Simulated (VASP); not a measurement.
# AlAs2 (P6/mmm) in VASP: notebook

AlAs2 is run at these levels: PBE+D4, PBE; tasks: single point.

All numbers are computed with VASP 6.6.1; they aren't measurements. Logs are shortened: lines on timing, memory, paths and dates and some standing lists are left out, and cuts for length are marked.

### Step 1. The cell of the first run

The structure is hexagonal, space group P6/mmm (No. 191). Conventional cell: a = 4.769 Å, b = 4.769 Å, c = 2.779 Å, α = 90.00°, β = 90.00°, γ = 120.00°. Within 3.7 Å of Al (site symmetry 6/mmm) lie 2 Al at 2.78 Å and 12 As at 3.08 Å. Within 3.6 Å of As (site symmetry -6m2) lie 5 As at 2.75 to 2.78 Å and 6 Al at 3.08 Å.

### Step 2. Single point, PBE+D4

Contents of INCAR:

```
PREC     = Accurate       # precision mode
ENCUT    = 500            # plane-wave cutoff, eV
EDIFF    = 1E-6           # SCF threshold, eV
ISMEAR   = 0              # smearing method
SIGMA    = 0.1            # smearing width, eV
LREAL    = False          # projectors in reciprocal space
LASPH    = True           # aspherical terms in the spheres
NELM     = 120            # most SCF steps
ALGO     = Normal         # electronic algorithm
ISIF     = 2              # what is computed and relaxed
LWAVE    = False          # write WAVECAR
LCHARG   = True           # write CHGCAR
GGA      = PE             # functional
IVDW     = 13             # dispersion correction
LELF     = True           # ELF
LVHAR    = True         
NBANDS   = 14             # bands
GGA_COMPAT= False
```

Contents of KPOINTS:

```
Automatic mesh
0
Gamma
  12 12 16
```

Contents of POSCAR:

```
AlAs2
1.0
    4.7691852435      0.0000000000      0.0000000000
   -2.3845926218      4.1302355762      0.0000000000
    0.0000000000      0.0000000000      2.7785370605
Al As
1 2
Direct
    0.0000000000      0.0000000000      0.0000000000
    0.3333333333      0.6666666667      0.5000000000
    0.6666666667      0.3333333333      0.5000000000
```

Potentials or basis: VASP PAW PBE potentials, release 64 (Al, As).

Launch:

```sh
$ cat potpaw_PBE.64/Al/POTCAR potpaw_PBE.64/As/POTCAR > POTCAR
$ mpirun -np 1 vasp_std > vasp.out
```

OUTCAR:

```text
PREC = Accurate
   ENCUT = 500
   EDIFF = 1E-6
   ISMEAR = 0
   LREAL = False
   LASPH = True
   NELM = 120
   ISIF = 2
   GGA = PE
   IVDW = 13

 ion  position               nearest neighbor table
   1  0.000  0.000  0.000-   2 3.08   3 3.08   2 3.08   3 3.08   3 3.08   3 3.08   2 3.08   2 3.08
                             3 3.08   3 3.08   2 3.08   2 3.08
   2  0.333  0.667  0.500-   3 2.75   3 2.75   3 2.75   1 3.08   1 3.08   1 3.08   1 3.08   1 3.08
                             1 3.08
   3  0.667  0.333  0.500-   2 2.75   2 2.75   2 2.75   1 3.08   1 3.08   1 3.08   1 3.08   1 3.08
                             1 3.08

  LATTYP: Found a hexagonal cell.
 ALAT       =     4.7691852435
 C/A-ratio  =     0.5826020418

  Lattice vectors:

 A1 = (   4.7691852435,   0.0000000000,   0.0000000000)
 A2 = (  -2.3845926218,   4.1302355762,   0.0000000000)
 A3 = (   0.0000000000,   0.0000000000,   2.7785370605)

Analysis of symmetry for initial positions (statically):
=====================================================================
 Subroutine PRICEL returns:
 Original cell was already a primitive cell.

 Routine SETGRP: Setting up the symmetry group for a
 hexagonal supercell.

 Subroutine GETGRP returns: Found 24 space group operations
 (whereof 24 operations were pure point group operations)
 out of a pool of 24 trial point group operations.

The static configuration has the point symmetry D_6h.

Analysis of symmetry for dynamics (positions and initial velocities):
=====================================================================
 Subroutine PRICEL returns:
 Original cell was already a primitive cell.

 Routine SETGRP: Setting up the symmetry group for a
 hexagonal supercell.

 Subroutine GETGRP returns: Found 24 space group operations
 (whereof 24 operations were pure point group operations)
 out of a pool of 24 trial point group operations.

The dynamic configuration has the point symmetry D_6h.

 Subroutine INISYM returns: Found 24 space group operations
 (whereof 24 operations are pure point group operations),
 and found     1 'primitive' translations

----------------------------------------------------------------------------------------

                                     Primitive cell

  volume of cell :      54.7312

  direct lattice vectors                    reciprocal lattice vectors
     4.769185243  0.000000000  0.000000000     0.209679421  0.121058470  0.000000000
    -2.384592622  4.130235576  0.000000000     0.000000000  0.242116940  0.000000000
     0.000000000  0.000000000  2.778537061     0.000000000  0.000000000  0.359901624

  length of vectors
     4.769185243  4.769185244  2.778537061     0.242116940  0.242116940  0.359901624

  position of ions in fractional coordinates (direct lattice)
     0.000000000  0.000000000  0.000000000
     0.333333333  0.666666667  0.500000000
     0.666666667  0.333333333  0.500000000

  ion indices of the primitive-cell ions
   primitive index   ion index
                 1           1
                 2           2
                 3           3

----------------------------------------------------------------------------------------

 KPOINTS: Automatic mesh

Automatic generation of k-mesh.
 Grid dimensions read from file:
 generate k-points for:   12   12   16

 Generating k-lattice:

  Cartesian coordinates                     Fractional coordinates (reciprocal lattice)
     0.017473285  0.010088206  0.000000000     0.083333333  0.000000000  0.000000000
     0.000000000  0.020176412  0.000000000     0.000000000  0.083333333  0.000000000
     0.000000000  0.000000000  0.022493851     0.000000000  0.000000000  0.062500000

  Length of vectors
     0.020176412  0.020176412  0.022493851

  Shift w.r.t. Gamma in fractional coordinates (k-lattice)
     0.000000000  0.000000000  0.000000000

 Subroutine IBZKPT returns following result:
 ===========================================

 Found    171 irreducible k-points:

 Following reciprocal coordinates:
            Coordinates               Weight
  0.000000  0.000000  0.000000      1.000000
  0.083333  0.000000  0.000000      6.000000
  0.166667  0.000000  0.000000      6.000000
  0.250000  0.000000  0.000000      6.000000
  0.333333  0.000000  0.000000      6.000000
  0.416667  0.000000  0.000000      6.000000
[... 16 lines left out ...]
  0.250000  0.000000  0.062500     12.000000
  0.333333  0.000000  0.062500     12.000000
 [... further k-points ...]
   k-points           NKPTS =    171   k-points in BZ     NKDIM =    171   number of bands    NBANDS=     14
   number of dos      NEDOS =    301   number of ions     NIONS =      3
   total plane-waves  NPLWV =  25920
   dimension x,y,z NGX =    36 NGY =   36 NGZ =   20
   dimension x,y,z NGXF=    72 NGYF=   72 NGZF=   40
   ions per type =               1   2
   NGX,Y,Z   is equivalent  to a cutoff of  12.55, 12.55, 11.97 a.u.
   NGXF,Y,Z  is equivalent  to a cutoff of  25.10, 25.10, 23.93 a.u.
 SYSTEM =  unknown system
   PREC   = accura    normal or accurate (medium, high low for compatibility)
   ISTART =      0    job   : 0-new  1-cont  2-samecut
   ICHARG =      2    charge: 1-file 2-atom 10-const
   ISPIN  =      1    spin polarized calculation?
   LNONCOLLINEAR =      F non collinear calculations
   LSORBIT =      F    spin-orbit coupling
   LASPH  =      T    aspherical Exc in radial PAW
   ENCUT  =  500.0 eV  36.75 Ry    6.06 a.u.   8.70  8.70  5.07*2*pi/ulx,y,z
   NELM   =    120;   NELMIN=  2; NELMDL= -5     # of ELM steps
   EDIFF  = 0.1E-05   stopping-criterion for ELM
   LREAL  =      F    real-space projection
   EDIFFG = 0.1E-04   stopping-criterion for IOM
   NSW    =      0    number of steps for IOM
   IBRION =     -1    ionic relax: 0-MD 1-quasi-New 2-CG
   NFREE  =      0    steps in history (QN), initial steepest desc. (CG)
   ISIF   =      2    stress and relaxation
   ISYM   =      2    0-nonsym 1-usesym 2-fastsym
   POTIM  = 0.5000    time-step for ionic-motion
   TEBEG  =    0.0;   TEEND  =   0.0 temperature during run
   PSTRESS=    0.0 pullay stress
   NELECT =      13.0000    total number of electrons
   NUPDOWN=      -1.0000    fix difference up-down
   EMIN   =  10.00;   EMAX   =-10.00  energy-range for DOS
   EFERMI =   0.00;   METHOD = LEGACY
[... 11 lines left out ...]
   LHFCALC =     F    Hartree Fock is set to
   AEXX    =    0.0000 exact exchange contribution
   IVDW    =    13    specifies the selected vdW correction
   LEPSILON=     F    determine dielectric tensor
   LRPA    =     F    only Hartree local field effects (RPA)
 non-spin polarized calculation
 Gauss-broadening in eV      SIGMA  =   0.10
  energy-cutoff  :      500.00
  volume of cell :       54.73
 maximum number of plane-waves:      1411
 NGX is ok and might be reduce to    36
   NGX = 17   NGY = 17   NGZ = 11

 number of electron      12.9999998 magnetization

 Free energy of the ion-electron system (eV)
  ---------------------------------------------------
  ext. energy  EPLUGINS =         0.00000000
  ---------------------------------------------------
  free energy    TOTEN  =       -12.24668363 eV

  energy without entropy =      -12.23937840  energy(sigma->0) =      -12.24303101

 E-fermi :   7.0794     XC(G=0): -10.5607

 val. band max:        7.0793009851   @ k =   0.0833   0.0000   0.3125
 cond. band min:       7.0797746770   @ k =   0.4167   0.1667   0.2500
 fundamental gap:      0.0004736919
 Fermi energy:         7.0793582337

 k-point     1 :       0.0000    0.0000    0.0000
  band No.  band energies     occupation
      1      -7.6535      2.00000
      2      -2.5354      2.00000
      3       2.0903      2.00000
      4       2.0903      2.00000
      5       3.0874      2.00000
      6       3.9005      2.00000
      7       3.9005      2.00000
      8      10.4006      0.00000
      9      14.0319      0.00000
     10      14.4334      0.00000
     11      15.3713      0.00000
     12      15.3713      0.00000
     13      19.3612      0.00000
     14      19.4072      0.00000

 k-point     2 :       0.0833    0.0000    0.0000
  band No.  band energies     occupation
      1      -7.6030      2.00000
      2      -2.7031      2.00000
      3       1.9020      2.00000
      4       1.9705      2.00000
      5       2.7679      2.00000
      6       4.1994      2.00000
      7       4.7323      2.00000
      8      10.4440      0.00000
      9      13.9551      0.00000
     10      14.4855      0.00000
     11      14.7976      0.00000
     12      15.1502      0.00000
     13      19.1724      0.00000
     14      19.4427      0.00000

 k-point     3 :       0.1667    0.0000    0.0000
  band No.  band energies     occupation
      1      -7.4531      2.00000
      2      -3.1383      2.00000
      3       1.3473      2.00000
      4       1.5396      2.00000
      5       3.1840      2.00000
      6       4.8914      2.00000
      7       6.0426      2.00000
      8      10.5720      0.00000
      9      13.5390      0.00000
     10      13.7380      0.00000
     11      14.4770      0.00000
     12      14.6416      0.00000
     13      18.7256      0.00000
     14      19.1385      0.00000

 k-point     4 :       0.2500    0.0000    0.0000
  band No.  band energies     occupation
      1      -7.2097      2.00000
      2      -3.7149      2.00000
      3       0.7471      2.00000
      4       1.1958      2.00000
      5       4.0012      2.00000
      6       5.7765      2.00000
      7       7.4840      0.00000
      8      10.7771      0.00000
      9      12.1018      0.00000
     10      13.4153      0.00000
     11      13.4309      0.00000
     12      14.8934      0.00000
     13      18.2387      0.00000
     14      18.4831      0.00000

 k-point     5 :       0.3333    0.0000    0.0000
  band No.  band energies     occupation
      1      -6.8886      2.00000
      2      -4.3263      2.00000
      3       0.3120      2.00000
      4       0.9327      2.00000
      5       5.0186      2.00000
      6       6.7729      1.99999
      7       8.8294      0.00000
      8      10.8234      0.00000
      9      11.0420      0.00000
     10      12.2057      0.00000
     11      13.0365      0.00000
[... 276 lines left out ...]
 k-point    22 :       0.1667    0.0000    0.0625
  band No.  band energies     occupation
      1      -7.3840      2.00000
      2      -3.0701      2.00000
      3       1.4176      2.00000
      4       1.6063      2.00000
      5       3.2499      2.00000
      6       4.9600      2.00000
      7       6.1053      2.00000
      8       9.6275      0.00000
      9      13.0601      0.00000
     10      13.5851      0.00000
     11      14.4776      0.00000
     12      15.5079      0.00000
     13      17.5685      0.00000
     14      19.1942      0.00000

 k-point    23 :       0.2500    0.0000    0.0625
  band No.  band energies     occupation
      1      -7.1408      2.00000
      2      -3.6466      2.00000
      3       0.8187      2.00000
      4       1.2631      2.00000
      5       4.0661      2.00000
      6       5.8442      2.00000
      7       7.5368      0.00000
      8       9.8584      0.00000
      9      12.1183      0.00000
     10      12.7413      0.00000
     11      13.4530      0.00000
     12      15.6110      0.00000
     13      17.1430      0.00000
     14      18.9105      0.00000

 k-point    24 :       0.3333    0.0000    0.0625
  band No.  band energies     occupation
      1      -6.8199      2.00000
      2      -4.2580      2.00000
      3       0.3842      2.00000
      4       1.0002      2.00000
      5       5.0825      2.00000
      6       6.8396      1.99930
      7       8.8564      0.00000
      8      10.1617      0.00000
      9      10.8727      0.00000
     10      12.2440      0.00000
     11      12.3038      0.00000
     12      15.6440      0.00000
     13      16.8491      0.00000
     14      18.0395      0.00000

 [... further k-points ...]

------------------------ aborting loop because EDIFF is reached ----------------------------------------

  DFT-D4 for vdW energy calculation

  Edisp (eV):   -1.33277

  FORCE on cell =-STRESS in cart. coord.  units (eV):
  Direction    XX          YY          ZZ          XY          YZ          ZX
  --------------------------------------------------------------------------------------
  -------------------------------------------------------------------------------------
  Total       0.03481     0.03481     0.02243    -0.00000    -0.00000     0.00000
  in kB       1.01895     1.01895     0.65650    -0.00000    -0.00000     0.00000
  external pressure =        0.90 kB  Pullay stress =        0.00 kB

 VOLUME and BASIS-vectors are now :
 -----------------------------------------------------------------------------
  energy-cutoff  :      500.00
  volume of cell :       54.73
      direct lattice vectors                 reciprocal lattice vectors
     4.769185243  0.000000000  0.000000000     0.209679421  0.121058470  0.000000000
    -2.384592622  4.130235576  0.000000000     0.000000000  0.242116940  0.000000000
     0.000000000  0.000000000  2.778537061     0.000000000  0.000000000  0.359901624

 POSITION                                       TOTAL-FORCE (eV/Angst)
 -----------------------------------------------------------------------------------
      0.00000      0.00000      0.00000        -0.000000      0.000000      0.000000
     -0.00000      2.75349      1.38927        -0.000000     -0.000000     -0.000000
      2.38459      1.37675      1.38927         0.000000      0.000000      0.000000
 -----------------------------------------------------------------------------------
    total drift:                                0.000000      0.000000     -0.000000

  FREE ENERGIE OF THE ION-ELECTRON SYSTEM (eV)
  ---------------------------------------------------
  free  energy   TOTEN  =       -13.5794493231 eV

  energy  without entropy=      -13.5721441001  energy(sigma->0) =      -13.57579671
```

Run time: 32 s. Hardware: 1 thread of Intel Xeon 8481C, shared host; peak memory 0.25 GiB.

What came out:

* Free energy: -13.5794 eV
* Pressure: 0.1 GPa
* Band gap on the k mesh: zero (an odd number of electrons rules out a gap without spin polarisation)
* Dispersion energy per atom: -0.444 eV

Levels at points of the mesh, in eV from the Fermi level:
| k point | band 3 | band 4 | band 5 | band 6 | band 7 | band 8 | band 9 | band 10 | band 11 | band 12 |
| --- | --- | --- | --- | --- | --- | --- | --- | --- | --- | --- |
| (0.00, 0.00, 0.00) | -4.99 | -4.99 | -3.99 | -3.18 | -3.18 | 3.32 | 6.95 | 7.35 | 8.29 | 8.29 |
| (0.50, 0.00, 0.00) | -7.11 | -6.36 | 0.20 | 0.52 | 1.32 | 3.26 | 4.39 | 4.67 | 5.42 | 7.78 |
| (0.00, 0.00, 0.50) | -6.48 | -2.66 | -2.41 | -2.41 | -0.19 | 0.39 | 0.39 | 1.71 | 2.60 | 2.60 |
| (0.50, 0.00, 0.50) | -5.99 | -4.98 | -3.49 | -3.36 | -1.21 | 1.05 | 3.03 | 3.11 | 4.08 | 5.99 |

Caveat: an odd number of electrons without spin polarisation forces a metal; a magnetic or distorted state may lie lower.

### Step 3. Single point, PBE

This run uses another cell than the first one, of 19.11 Å³/atom.

Contents of INCAR:

```
  PREC = Accurate
  ENCUT = 500
  EDIFF = 1E-6
  ISMEAR = 0
  SIGMA = 0.1
  LREAL = F
  LASPH = T
  NELM = 120
  ALGO = Normal
  ISIF = 2
  LWAVE = F
  LCHARG = F
  GGA = PE
  NBANDS = 14
  GGA_COMPAT = F
```

Contents of KPOINTS:

```
regular mesh
0
Gamma
  12 12 16
```

Contents of POSCAR:

```
AlAs2
1.0
    4.8467904936      0.0000000000      0.0000000000
   -2.4233952468      4.1974436943      0.0000000000
    0.0000000000      0.0000000000      2.8186948381
Al As
1 2
Direct
    0.0000000000      0.0000000000      0.0000000000
    0.3333333333      0.6666666667      0.5000000000
    0.6666666667      0.3333333333      0.5000000000
```

Potentials or basis: VASP PAW PBE potentials, release 64 (Al, As).

Launch:

```sh
$ cat potpaw_PBE.64/Al/POTCAR potpaw_PBE.64/As/POTCAR > POTCAR
$ mpirun -np 1 vasp_std > vasp.out
```

Run time: 34 s. Hardware: 1 thread of Intel Xeon 8481C, shared host; peak memory 0.27 GiB.

Results (log left out):

* Free energy: -12.2774 eV
* Pressure: 0.1 GPa
* Band gap on the k mesh: zero (an odd number of electrons rules out a gap without spin polarisation)

Levels at points of the mesh, in eV from the Fermi level:
```
           k point  band 3  band 4  band 5  band 6  band 7  band 8  band 9  band 10  band 11  band 12
(0.00, 0.00, 0.00)   -4.73   -4.73   -4.01   -2.98   -2.98    3.21    6.56     7.29     7.85     7.85
(0.50, 0.00, 0.00)   -6.93   -6.05    0.12    0.42    1.31    3.24    4.21     4.47     5.17     7.67
(0.00, 0.00, 0.50)   -6.70   -2.54   -2.28   -2.28   -0.22    0.47    0.47     1.47     2.62     2.62
(0.50, 0.00, 0.50)   -5.69   -4.74   -3.29   -3.26   -1.22    1.18    2.86     2.87     3.89     5.80
```

Caveat: an odd number of electrons without spin polarisation forces a metal; a magnetic or distorted state may lie lower.

### Step 4. Single point, PBE

This run uses another cell than the first one, of 18.32 Å³/atom.

Contents of INCAR:

```
PREC = Accurate
ENCUT = 500
EDIFF = 1E-6
ISMEAR = 0
SIGMA = 0.1
LREAL = F
LASPH = T
NELM = 120
ALGO = Normal
ISIF = 2
LWAVE = F
LCHARG = T
GGA = PE
LELF = T
LVHAR = T
NBANDS = 14
GGA_COMPAT = F
```

Contents of KPOINTS:

```
Automatic mesh
0
Gamma
  6 6 6
```

Contents of POSCAR:

```
AlAs2
1.0
    4.3160122986      0.0000000000      0.0000000000
   -2.1580061493      3.7377762937      0.0000000000
    0.0000000000      0.0000000000      3.4073784730
Al As
1 2
Direct
    0.0000000000      0.0000000000      0.0000000000
    0.3333333333      0.6666666667      0.5000000000
    0.6666666667      0.3333333333      0.5000000000
```

Launch:

```sh
$ cat potpaw_PBE.64/Al/POTCAR potpaw_PBE.64/As/POTCAR > POTCAR
$ mpirun -np 1 vasp_std > vasp.out
```

Wall time 16 s (1 thread of Intel Xeon 8481C, shared host); peak memory 0.17 GiB.

The run converged. Its results:

| Property | Result |
| --- | --- |
| Free energy | -11.7332 eV |
| Pressure | 8.9 GPa |
| Band gap on the k mesh | zero (an odd number of electrons rules out a gap without spin polarisation) |

Stress tensor (GPa, compression positive):
```
11.73  0.00  0.00
 0.00 11.73  0.00
 0.00  0.00  3.36
```

Levels at points of the mesh, in eV from the Fermi level:
| k point | band 4 | band 5 | band 6 | band 7 | band 8 | band 9 |
| --- | --- | --- | --- | --- | --- | --- |
| (0.00, 0.00, 0.00) | -4.61 | -2.28 | -1.99 | -1.90 | -1.90 | 2.82 |
| (0.50, 0.00, 0.00) | -5.73 | -0.26 | 1.13 | 2.17 | 2.86 | 3.78 |
| (0.00, 0.00, 0.50) | -3.73 | -3.73 | 0.02 | 0.02 | 0.16 | 1.20 |
| (0.50, 0.00, 0.50) | -5.05 | -4.92 | -3.57 | -0.68 | 0.83 | 4.54 |

Caveat: the stress differs along the axes, from 3 to 12 GPa; an odd number of electrons without spin polarisation forces a metal; a magnetic or distorted state may lie lower.

### Step 5. Summary

```csv
level,cell,k mesh,gap on the mesh (eV),pressure (GPa)
PBE+D4,"a = 4.769, b = 4.769, c = 2.779 Å, angles 90.0, 90.0, 120.0°, 3 atoms",12 × 12 × 16,none,0.1
PBE,"a = 4.847, b = 4.847, c = 2.819 Å, angles 90.0, 90.0, 120.0°, 3 atoms",12 × 12 × 16,none,0.1
PBE,"a = 4.316, b = 4.316, c = 3.407 Å, angles 90.0, 90.0, 120.0°, 3 atoms",6 × 6 × 6,none,8.9
```

Alike in all rows: task single point; potentials or basis VASP PAW PBE potentials, release 64 (Al, As); no spin polarisation; cutoff (eV) 500; smearing gaussian 0.1 eV.

Caveats: an odd number of electrons without spin polarisation forces a metal; a magnetic or distorted state may lie lower; the stress differs along the axes, from 3 to 12 GPa (at least some runs).

Total energies depend on the potentials used, so only differences within one code and one set of settings carry meaning.

The gap in the log of VASP goes by the Fermi energy; the results here count the filled bands.